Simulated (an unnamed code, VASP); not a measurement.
**Ni in VASP and in the unnamed code**

File INCAR:

```
SYSTEM = Ni
PREC = Accurate
ENCUT = 520
EDIFF = 1E-6
ISMEAR = -1
SIGMA = 0.05
LREAL = .False.
LASPH = .True.
NELM = 150
ALGO = Normal
ISIF = 2
LWAVE = .False.
LCHARG = .False.
ISPIN = 2
MAGMOM = 0.527 0.527
LORBIT = 11
LMAXMIX = 4
GGA = PS
NBANDS = 21
```

KPOINTS

```
regular mesh
0
Gamma
  13 13 13
  0 0 0
```

The input POSCAR:

```
Ni
1.0
    0.0000000000      2.2222031995      2.2222031995
    2.2222031995      0.0000000000      2.2222031995
    2.2222031995      2.2222031995      0.0000000000
Ni
2
Direct
    0.0000000000      0.0000000000      0.0000000000
    0.5000000000      0.5000000000      0.5000000000
```

Input for the unnamed code:

```yaml
crystal:
  lattice:
    - [0.0, 2.2222031995, 2.2222031995]
    - [2.2222031995, 0.0, 2.2222031995]
    - [2.2222031995, 2.2222031995, 0.0]
  atoms:
    - { symbol: Ni, position: [0.0, 0.0, 0.0], spin: 0.527 }
    - { symbol: Ni, position: [0.5, 0.5, 0.5], spin: 0.527 }
hamiltonian:
  xc: pbesol
  pseudopotentials:
    kind: paw
    paw:
      Ni: "pseudopotentials/Ni.paw"
basis:
  ecutwfc: 420
  fft_grid_basis: typed
kpoints:
  mp_grid: { grid: [13, 13, 13], shift: [0, 0, 0] }
magnetization:
  spin_polarized: true
scf:
  occupations: { method: fermi_dirac, width: 0.05 }
  lower_state_search: "off"
output:
  stress: true
```

Alike in both runs: task single point; functional PBEsol; k mesh 13 × 13 × 13; occupations fermi-dirac, width 0.05 eV; collinear spin.

```csv
,VASP,unnamed code
version,VASP 6.6.1,unnamed code
potentials or method,"VASP PAW PBE potentials, release 64 (Ni)","plane waves (420 eV) with PAW, scalar-relativistic"
plane-wave cutoff (eV),520,420
valence electrons in the cell,20,36
```

```csv
,VASP,unnamed code,unnamed code less VASP
pressure (GPa),18.0,18.3,+0.30
net moment per atom (μB),0.45,0.46,+0.007
size of the moment on the site where the two differ most (μB),0.45,0.47,+0.014
```

VASP's potentials were made for PBE, not for PBEsol, and the unnamed code warns of the same on its side. Site moments also hang on the region over which each program counts them. VASP's potentials hold 20 valence electrons a cell and the unnamed code's 36, so a difference there can come from the potentials and not from the codes.
